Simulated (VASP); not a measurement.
# As3Se2 (R-3c) in VASP: single point with PBE

Aim: the single point of As3Se2 with PBE.

Everything below comes from runs of VASP 6.6.1. Logs are shortened: lines on timing, memory, paths and dates and some standing lists are left out, and cuts for length are marked.

**1. The cell of the first run**

The structure is trigonal, space group R-3c (No. 167). Conventional cell: a = 7.262 Å, b = 7.262 Å, c = 15.866 Å, α = 90.00°, β = 90.00°, γ = 120.00°. Within 3.7 Å of As (site symmetry 2) lie 4 Se at 2.62 to 2.92 Å and 6 As at 3.52 to 3.62 Å. Within 3.6 Å of Se (site symmetry 3) lie 6 As at 2.62 to 2.92 Å and 1 Se at 3.57 Å.

The cell was generated, and may not be a known phase.

**2. Single point, PBE**

INCAR reads:

```
SYSTEM = As3Se2
ALGO     = Normal         ! electronic algorithm
EDIFF    = 1E-6           ! SCF threshold, eV
ENCUT    = 500            ! plane-wave cutoff, eV
GGA      = PE             ! functional
GGA_COMPAT= .False.      
ISIF     = 2              ! what is computed and relaxed
ISMEAR   = 0              ! smearing method
LASPH    = .True.         ! aspherical terms in the spheres
LCHARG   = .False.        ! write CHGCAR
LREAL    = .False.        ! projectors in reciprocal space
LWAVE    = .False.        ! write WAVECAR
NBANDS   = 38             ! bands
NELM     = 120            ! most SCF steps
PREC     = Accurate       ! precision mode
SIGMA    = 0.2            ! smearing width, eV
```

KPOINTS reads:

```
k-points
0
Gamma
  3 3 3
  0 0 0
```

POSCAR reads:

```
As3Se2
1.0
    3.6311254174      2.0964312387      5.2887815050
   -3.6311254174      2.0964312387      5.2887815050
    0.0000000000     -4.1928624729      5.2887815068
As Se
6 4
Direct
    0.9321842544      0.5678157456      0.2500000000
    0.2500000000      0.9321842544      0.5678157456
    0.5678157456      0.2500000000      0.9321842544
    0.4321842544      0.7500000000      0.0678157456
    0.7500000000      0.0678157456      0.4321842544
    0.0678157456      0.4321842544      0.7500000000
    0.8625323331      0.8625323331      0.8625323331
    0.6374676669      0.6374676669      0.6374676669
    0.3625323331      0.3625323331      0.3625323331
    0.1374676669      0.1374676669      0.1374676669
```

Potentials or basis: VASP PAW PBE potentials, release 64 (As, Se).

The run is started by

```
$ cat potpaw_PBE.64/As/POTCAR potpaw_PBE.64/Se/POTCAR > POTCAR
$ mpirun -np 1 vasp_std > vasp.out
```

OUTCAR:

```text
SYSTEM = As3Se2
   EDIFF = 1E-6
   ENCUT = 500
   GGA = PE
   ISIF = 2
   ISMEAR = 0
   LASPH = .True.
   LREAL = .False.
   NELM = 120
   PREC = Accurate

 ion  position               nearest neighbor table
   1  0.932  0.568  0.250-   7 2.62   8 2.62
   2  0.250  0.932  0.568-   8 2.62   7 2.62
   3  0.568  0.250  0.932-   7 2.62   8 2.62
   4  0.432  0.750  0.068-  10 2.62   9 2.62
   5  0.750  0.068  0.432-   9 2.62  10 2.62
   6  0.068  0.432  0.750-   9 2.62  10 2.62
   7  0.863  0.863  0.863-   3 2.62   2 2.62   1 2.62
   8  0.637  0.637  0.637-   2 2.62   3 2.62   1 2.62
   9  0.363  0.363  0.363-   5 2.62   4 2.62   6 2.62
  10  0.137  0.137  0.137-   4 2.62   5 2.62   6 2.62

  LATTYP: Found a trigonal (rhomboedric) cell.
 ALAT       =     6.7491707300
 COS(alpha) =     0.4210891811

  Lattice vectors:

 A1 = (   3.6311254174,   2.0964312387,   5.2887815050)
 A2 = (  -3.6311254174,   2.0964312387,   5.2887815050)
 A3 = (   0.0000000000,  -4.1928624729,   5.2887815068)

Analysis of symmetry for initial positions (statically):
=====================================================================
 Subroutine PRICEL returns:
 Original cell was already a primitive cell.

 Routine SETGRP: Setting up the symmetry group for a
 trigonal (rhombohedral) supercell.

 Subroutine GETGRP returns: Found 12 space group operations
 (whereof  6 operations were pure point group operations)
 out of a pool of 12 trial point group operations.

The static configuration has the point symmetry S_6 .
 The point group associated with its full space group is D_3d.

Analysis of symmetry for dynamics (positions and initial velocities):
=====================================================================
 Subroutine PRICEL returns:
 Original cell was already a primitive cell.

 Routine SETGRP: Setting up the symmetry group for a
 trigonal (rhombohedral) supercell.

 Subroutine GETGRP returns: Found 12 space group operations
 (whereof  6 operations were pure point group operations)
 out of a pool of 12 trial point group operations.

The dynamic configuration has the point symmetry S_6 .
 The point group associated with its full space group is D_3d.

 Subroutine INISYM returns: Found 12 space group operations
 (whereof  6 operations are pure point group operations),
 and found     1 'primitive' translations

----------------------------------------------------------------------------------------

                                     Primitive cell

  volume of cell :     241.5621

  direct lattice vectors                    reciprocal lattice vectors
     3.631125417  2.096431239  5.288781505     0.137698356  0.079500183  0.063026490
    -3.631125417  2.096431239  5.288781505    -0.137698356  0.079500183  0.063026490
     0.000000000 -4.192862473  5.288781507     0.000000000 -0.159000366  0.063026490

  length of vectors
     6.749170730  6.749170730  6.749170730     0.171036413  0.171036413  0.171036413

  position of ions in fractional coordinates (direct lattice)
     0.932184254  0.567815746  0.250000000
     0.250000000  0.932184254  0.567815746
     0.567815746  0.250000000  0.932184254
     0.432184254  0.750000000  0.067815746
     0.750000000  0.067815746  0.432184254
     0.067815746  0.432184254  0.750000000
     0.862532333  0.862532333  0.862532333
     0.637467667  0.637467667  0.637467667
     0.362532333  0.362532333  0.362532333
     0.137467667  0.137467667  0.137467667

  ion indices of the primitive-cell ions
   primitive index   ion index
                 1           1
                 2           2
                 3           3
                 4           4
                 5           5
                 6           6
                 7           7
                 8           8
                 9           9
                10          10

----------------------------------------------------------------------------------------

 KPOINTS: k-points

Automatic generation of k-mesh.
 Grid dimensions read from file:
 generate k-points for:    3    3    3

 Generating k-lattice:

  Cartesian coordinates                     Fractional coordinates (reciprocal lattice)
     0.045899452  0.026500061  0.021008830     0.333333333  0.000000000  0.000000000
    -0.045899452  0.026500061  0.021008830     0.000000000  0.333333333  0.000000000
     0.000000000 -0.053000122  0.021008830    -0.000000000 -0.000000000  0.333333333

  Length of vectors
     0.057012138  0.057012138  0.057012138

  Shift w.r.t. Gamma in fractional coordinates (k-lattice)
     0.000000000  0.000000000  0.000000000

 Subroutine IBZKPT returns following result:
 ===========================================

 Found      6 irreducible k-points:

 Following reciprocal coordinates:
            Coordinates               Weight
  0.000000  0.000000  0.000000      1.000000
  0.333333  0.000000  0.000000      6.000000
  0.333333  0.333333  0.000000      6.000000
 -0.333333  0.333333  0.000000      6.000000
  0.333333  0.333333  0.333333      2.000000
 -0.333333  0.333333  0.333333      6.000000
   k-points           NKPTS =      6   k-points in BZ     NKDIM =      6   number of bands    NBANDS=     38
   number of dos      NEDOS =    301   number of ions     NIONS =     10
   total plane-waves  NPLWV = 125000
   dimension x,y,z NGX =    50 NGY =   50 NGZ =   50
   dimension x,y,z NGXF=   100 NGYF=  100 NGZF=  100
   ions per type =               6   4
   NGX,Y,Z   is equivalent  to a cutoff of  12.32, 12.32, 12.32 a.u.
   NGXF,Y,Z  is equivalent  to a cutoff of  24.63, 24.63, 24.63 a.u.
 SYSTEM =  As3Se2
   PREC   = accura    normal or accurate (medium, high low for compatibility)
   ISTART =      0    job   : 0-new  1-cont  2-samecut
   ICHARG =      2    charge: 1-file 2-atom 10-const
   ISPIN  =      1    spin polarized calculation?
   LNONCOLLINEAR =      F non collinear calculations
   LSORBIT =      F    spin-orbit coupling
   LASPH  =      T    aspherical Exc in radial PAW
   ENCUT  =  500.0 eV  36.75 Ry    6.06 a.u.  12.31 12.31 12.31*2*pi/ulx,y,z
   NELM   =    120;   NELMIN=  2; NELMDL= -5     # of ELM steps
   EDIFF  = 0.1E-05   stopping-criterion for ELM
   LREAL  =      F    real-space projection
   EDIFFG = 0.1E-04   stopping-criterion for IOM
   NSW    =      0    number of steps for IOM
   IBRION =     -1    ionic relax: 0-MD 1-quasi-New 2-CG
   NFREE  =      0    steps in history (QN), initial steepest desc. (CG)
   ISIF   =      2    stress and relaxation
   ISYM   =      2    0-nonsym 1-usesym 2-fastsym
   POTIM  = 0.5000    time-step for ionic-motion
   TEBEG  =    0.0;   TEEND  =   0.0 temperature during run
   PSTRESS=    0.0 pullay stress
   NELECT =      54.0000    total number of electrons
   NUPDOWN=      -1.0000    fix difference up-down
   EMIN   =  10.00;   EMAX   =-10.00  energy-range for DOS
   EFERMI =   0.00;   METHOD = LEGACY
   ISMEAR =     0;   SIGMA  =   0.20  broadening in eV -4-tet -1-fermi 0-gaus
   EFERMI_NEDOS =   21; number of points for ismear=-14 and -15
   IALGO  =     38    algorithm
   IMIX   =      4    mixing-type and parameters
     AMIX     =   0.40;   BMIX     =  1.00
     AMIX_MAG =   1.60;   BMIX_MAG =  1.00
  volume/ion in A,a.u.               =      24.16       163.01
  Fermi-wavevector in a.u.,A,eV,Ry     =   0.993565  1.877567 13.431296  0.987172
  Thomas-Fermi vector in A             =   2.125456
   LORBIT       =      0    0 simple, 1 ext, 2 COOP (PROOUT), +10 PAW based schemes
   GGA     = PE    functional components
   LHFCALC =     F    Hartree Fock is set to
   AEXX    =    0.0000 exact exchange contribution
   IVDW    =     0    specifies the selected vdW correction
   LEPSILON=     F    determine dielectric tensor
   LRPA    =     F    only Hartree local field effects (RPA)
 non-spin polarized calculation
 Gauss-broadening in eV      SIGMA  =   0.20
  energy-cutoff  :      500.00
  volume of cell :      241.56
 maximum number of plane-waves:      6151
 NGX is ok and might be reduce to    50

 number of electron      53.9999996 magnetization

 Free energy of the ion-electron system (eV)
  ---------------------------------------------------
  ext. energy  EPLUGINS =         0.00000000
  ---------------------------------------------------
  free energy    TOTEN  =       -37.32798370 eV

  energy without entropy =      -37.24888430  energy(sigma->0) =      -37.28843400

 E-fermi :   4.1766     XC(G=0):  -9.5312

 val. band max:        3.8948097276   @ k =  -0.3333   0.3333   0.3333
 cond. band min:       4.1899023960   @ k =   0.3333   0.3333   0.0000
 fundamental gap:      0.2950926684
 Fermi energy:         4.1765925484

 k-point     1 :       0.0000    0.0000    0.0000
  band No.  band energies     occupation
      1     -11.1637      2.00000
      2      -9.8226      2.00000
      3      -9.6426      2.00000
      4      -9.3717      2.00000
      5      -6.8552      2.00000
      6      -6.8552      2.00000
[... 30 lines left out ...]
     37       6.7676      0.00000
     38       7.1863      0.00000

 k-point     2 :       0.3333    0.0000    0.0000
  band No.  band energies     occupation
      1     -10.8503      2.00000
      2     -10.1318      2.00000
      3      -9.7618      2.00000
      4      -9.5962      2.00000
      5      -6.6517      2.00000
      6      -6.6443      2.00000
[... 30 lines left out ...]
     37       6.9468      0.00000
     38       7.0001      0.00000

 k-point     3 :       0.3333    0.3333    0.0000
  band No.  band energies     occupation
      1     -10.7535      2.00000
      2      -9.9707      2.00000
      3      -9.8877      2.00000
      4      -9.7741      2.00000
      5      -7.1572      2.00000
      6      -6.6546      2.00000
[... 30 lines left out ...]
     37       7.2546      0.00000
     38       7.5539      0.00000

 k-point     4 :      -0.3333    0.3333    0.0000
  band No.  band energies     occupation
      1     -10.4011      2.00000
      2     -10.3040      2.00000
      3      -9.9887      2.00000
      4      -9.8552      2.00000
      5      -6.6960      2.00000
      6      -6.5210      2.00000
[... 30 lines left out ...]
     37       6.8240      0.00000
     38       7.3213      0.00000

 k-point     5 :       0.3333    0.3333    0.3333
  band No.  band energies     occupation
      1     -10.8390      2.00000
      2     -10.0921      2.00000
      3      -9.7550      2.00000
      4      -9.5392      2.00000
      5      -6.8047      2.00000
      6      -6.8047      2.00000
[... 30 lines left out ...]
     37       6.9958      0.00000
     38       7.4484      0.00000

 k-point     6 :      -0.3333    0.3333    0.3333
  band No.  band energies     occupation
      1     -10.4107      2.00000
      2     -10.2650      2.00000
      3     -10.0203      2.00000
      4      -9.7924      2.00000
      5      -7.0817      2.00000
      6      -6.5000      2.00000
[... 30 lines left out ...]
     37       6.8080      0.00000
     38       6.9432      0.00000

------------------------ aborting loop because EDIFF is reached ----------------------------------------

  FORCE on cell =-STRESS in cart. coord.  units (eV):
  Direction    XX          YY          ZZ          XY          YZ          ZX
  --------------------------------------------------------------------------------------
  -------------------------------------------------------------------------------------
  Total        0.0802487      0.0802487     -0.3926578      0.0000000     -0.0000000      0.0000000
  in kB        0.5322553      0.5322553     -2.6043304      0.0000000     -0.0000000      0.0000000
  external PRESSURE =      -0.5132733 kB  Pullay stress =       0.0000000 kB

 VOLUME and BASIS-vectors are now :
 -----------------------------------------------------------------------------
  energy-cutoff  :      500.00
  volume of cell :      241.56
      direct lattice vectors                 reciprocal lattice vectors
     3.631125417  2.096431239  5.288781505     0.137698356  0.079500183  0.063026490
    -3.631125417  2.096431239  5.288781505    -0.137698356  0.079500183  0.063026490
     0.000000000 -4.192862473  5.288781507     0.000000000 -0.159000366  0.063026490

 POSITION                                       TOTAL-FORCE (eV/Angst)
 -----------------------------------------------------------------------------------
      1.32307      2.09643      9.25537        -0.002114     -0.000000     -0.000000
     -2.47710      0.09759      9.25537         0.001057     -0.001831      0.000000
      1.15403     -2.19403      9.25537         0.001057      0.001831     -0.000000
     -1.15403      2.19403      6.61098        -0.001057     -0.001831      0.000000
      2.47710     -0.09759      6.61098        -0.001057      0.001831     -0.000000
     -1.32307     -2.09643      6.61098         0.002114     -0.000000     -0.000000
      0.00000      0.00000     13.68524         0.000000     -0.000000     -0.004493
      0.00000      0.00000     10.11428         0.000000      0.000000      0.004493
      0.00000      0.00000      5.75206         0.000000     -0.000000     -0.004493
      0.00000      0.00000      2.18111         0.000000      0.000000      0.004493
 -----------------------------------------------------------------------------------
    total drift:                               -0.000000      0.000000      0.000000

  FREE ENERGIE OF THE ION-ELECTRON SYSTEM (eV)
  ---------------------------------------------------
  free  energy   TOTEN  =       -37.3279836986 eV

  energy  without entropy=      -37.2488843005  energy(sigma->0) =      -37.28843400
```

Wall time 92 s (1 thread of Intel Xeon 8481C, shared host); peak memory 0.34 GiB.

Results:

| Property | Result |
| --- | --- |
| Free energy | -37.3280 eV |
| Pressure | -0.1 GPa |
| Largest force | 0.004 eV/Å |
| Band gap on the k mesh | zero (bands 27 and 28 overlap by 0.53 eV) |

Forces in eV/Å, atoms in the order of the input:
```
As  -0.002  0.000  0.000
As   0.001 -0.002  0.000
As   0.001  0.002  0.000
As  -0.001 -0.002  0.000
As  -0.001  0.002  0.000
As   0.002  0.000  0.000
Se   0.000  0.000 -0.004
Se   0.000  0.000  0.004
Se   0.000  0.000 -0.004
Se   0.000  0.000  0.004
```

The gap in the log of VASP goes by the Fermi energy; the results here count the filled bands.